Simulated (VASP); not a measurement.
**GaP: single point with r2SCAN+rVV10**

The system is GaP.

```xyz
2
Lattice="0.0000 2.7713 2.7713 2.7713 0.0000 2.7713 2.7713 2.7713 0.0000" Properties=species:S:1:pos:R:3 pbc="T T T"
Ga    0.0000    0.0000    0.0000
P     1.3857    1.3857    1.3857
```

- Program: VASP 6.6.1
- Task: single point
- Functional: r2SCAN
- Dispersion: rVV10
- Potentials or basis: VASP PAW PBE potentials, release 64 (Ga_d, P)
- Cutoff: 550 eV
- k mesh: 8 × 8 × 8
- Occupations: gaussian, width 0.02 eV
- Spin: no spin polarisation

* Pressure: -4.7 GPa
* Band gap on the k mesh: 1.85 eV (least direct gap 1.89 eV)

Levels at points of the mesh, in eV from the valence-band top:
| k point | band 5 | band 6 | band 7 | band 8 | band 9 | band 10 | band 11 | band 12 | band 13 | band 14 |
| --- | --- | --- | --- | --- | --- | --- | --- | --- | --- | --- |
| (0.00, 0.00, 0.00) | -14.80 | -12.65 | 0.00 | 0.00 | 0.00 | 1.89 | 4.19 | 4.19 | 4.19 | 9.12 |
| (0.50, 0.00, 0.00) | -14.80 | -10.65 | -6.57 | -1.10 | -1.10 | 1.85 | 5.04 | 5.04 | 8.62 | 11.20 |
| (0.50, 0.50, 0.00) | -14.78 | -9.78 | -6.73 | -2.63 | -2.63 | 1.95 | 2.10 | 10.95 | 10.95 | 11.48 |

Run time: 91 s on 1 thread of Intel Xeon 8481C, on a shared host, peak memory 0.29 GiB.

Caveat: the cell stands under tension; the PAW data sets were made with another functional, which shifts forces and pressure a little. r2SCAN opens gaps a little over a GGA but as a rule still falls short of measured ones.
